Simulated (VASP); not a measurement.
Write the native input for VASP 6.6.1 that does the following.

```yaml
Task: single point
Functional: PBE
Potentials_or_basis: VASP PAW PBE potentials, release 64 (Fe, Co)
Cutoff: 520 eV
k_mesh: 20 × 20 × 20
Occupations: gaussian, width 0.1 eV
Spin: collinear spin, ferromagnetic start
Starting_moments: "[-3.09, -2.01] μB"
Dipole_correction: no
k_mesh_for_the_DOS: 30 × 30 × 30
Occupations_for_the_DOS: tetrahedron
Further_INCAR_settings: ALGO = Normal; EDIFF = 1e-06
```

The system is FeCo.

```xyz
2
Lattice="2.8447 0.0000 0.0000 0.0000 2.8447 0.0000 0.0000 0.0000 2.8447" Properties=species:S:1:pos:R:3 pbc="T T T"
Fe    1.4224    1.4224    1.4224
Co    0.0000    0.0000    0.0000
```

These files were run (other wordings do the same):

POSCAR

```
FeCo
1.0
    2.8447488503      0.0000000000      0.0000000000
    0.0000000000      2.8447488503      0.0000000000
    0.0000000000      0.0000000000      2.8447488503
Fe Co
1 1
Direct
    0.5000000000      0.5000000000      0.5000000000
    0.0000000000      0.0000000000      0.0000000000
```

INCAR.step1

```
SYSTEM = FeCo
ALGO = Normal
EDIFF = 1E-6
ENCUT = 520
GGA = PE
GGA_COMPAT = .False.
ISIF = 2
ISMEAR = 0
ISPIN = 2
LASPH = .True.
LCHARG = .True.
LMAXMIX = 4
LORBIT = 11
LREAL = .False.
LWAVE = .False.
MAGMOM = -3.09 -2.01
NBANDS = 20
NEDOS = 2001
NELM = 200
PREC = Accurate
SIGMA = 0.1
```

KPOINTS.step1

```
k-points
0
Gamma
  20 20 20
  0 0 0
```

INCAR.step2

```
SYSTEM = FeCo
ALGO = Normal
EDIFF = 1E-6
ENCUT = 520
GGA = PE
GGA_COMPAT = .False.
ICHARG = 11
ISIF = 2
ISMEAR = -5
ISPIN = 2
LASPH = .True.
LCHARG = .False.
LMAXMIX = 4
LORBIT = 11
LREAL = .False.
LWAVE = .False.
MAGMOM = -3.09 -2.01
NEDOS = 2001
NELM = 200
PREC = Accurate
SIGMA = 0.1
```

KPOINTS.step2

```
k-points
0
Gamma
  30 30 30
  0 0 0
```

Potentials or basis: VASP PAW PBE potentials, release 64 (Fe, Co).

Launch:

```sh
$ cat potpaw_PBE.64/Fe/POTCAR potpaw_PBE.64/Co/POTCAR > POTCAR
$ cp INCAR.step1 INCAR
$ cp KPOINTS.step1 KPOINTS
$ mpirun -np 1 vasp_std > vasp.out
$ cp INCAR.step2 INCAR
$ cp KPOINTS.step2 KPOINTS
$ mpirun -np 1 vasp_std > vasp.out
```

It gave:

The net moment is -4.51 μB per cell. The site moments are Fe -2.78; Co -1.76 μB and the valence electrons inside the program's atomic spheres are Fe 7.15; Co 8.24.

It took 6.6 min on 1 thread of Intel(R) Xeon(R) Platinum 8259CL CPU @ 2.50GHz (Skylake/Cascade Lake), on a shared host, peak memory 0.61 GiB.
